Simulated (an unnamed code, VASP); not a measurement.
# TaF3: VASP beside the unnamed code

INCAR

```
SYSTEM = TaF3
  PREC = Accurate
  ENCUT = 600
  EDIFF = 1E-6
  ISMEAR = -1
  SIGMA = 0.1
  LREAL = .False.
  LASPH = .True.
  NELM = 120
  ALGO = Normal
  ISIF = 2
  LWAVE = .False.
  LCHARG = .False.
  GGA = PE
  NBANDS = 24
  GGA_COMPAT = .False.
```

Contents of KPOINTS:

```
regular mesh
0
Gamma
  3 3 3
  0 0 0
```

POSCAR

```
TaF3
1.0
    3.9012000000      0.0000000000      0.0000000000
    0.0000000000      3.9012000000      0.0000000000
    0.0000000000      0.0000000000      3.9012000000
Ta F
1 3
Direct
   -0.0024613314      0.0001604347      0.0010498622
    0.5142771393      0.0015993108      0.0019353714
   -0.0084590854      0.4919359657     -0.0121659219
    0.0176239818      0.0049368641      0.5002313528
```

Input for the unnamed code:

```yaml
crystal:
  lattice:
    - [3.9012, 0.0, 0.0]
    - [0.0, 3.9012, 0.0]
    - [0.0, 0.0, 3.9012]
  atoms:
    - { symbol: Ta, position: [-0.002461331437173943, 0.00016043469818741336, 0.0010498621810764216] }
    - { symbol: F, position: [0.5142771392588318, 0.0015993108133350864, 0.0019353713872036667] }
    - { symbol: F, position: [-0.008459085404724336, 0.49193596570496484, -0.012165921927963669] }
    - { symbol: F, position: [0.017623981756550205, 0.004936864127900334, 0.500231352844937] }
kpoints:
  mp_grid:
    grid: [3, 3, 3]
hamiltonian:
  xc: pbe
scf:
  occupations:
    method: fermi_dirac
output:
  forces: true
```

Alike in both runs: task single point; functional PBE; k mesh 3 × 3 × 3; no spin polarisation.

|  | VASP | unnamed code |
| --- | --- | --- |
| version | VASP 6.6.1 | unnamed code |
| potentials or method | VASP PAW PBE potentials, release 64 (Ta_pv, F) | plane waves, PAW |
| plane-wave cutoff (eV) | 600 | 420 |
| occupations | fermi-dirac, width 0.1 eV | fermi-dirac |
| valence electrons in the cell | 32 | 34 |

The unnamed code gave:

* rms of the force components (eV/Å): 1.071

Task: Which values does VASP return?

Result: rms of the force components (eV/Å): 1.120.

Atom by atom the forces differ by 0.048 eV/Å (rms over components). VASP's potentials hold 32 valence electrons a cell and the unnamed code's 34, so a difference there can come from the potentials and not from the codes.

The k mesh is coarse, so the values compare programs but aren't converged. Neither program's run includes spin-orbit coupling.
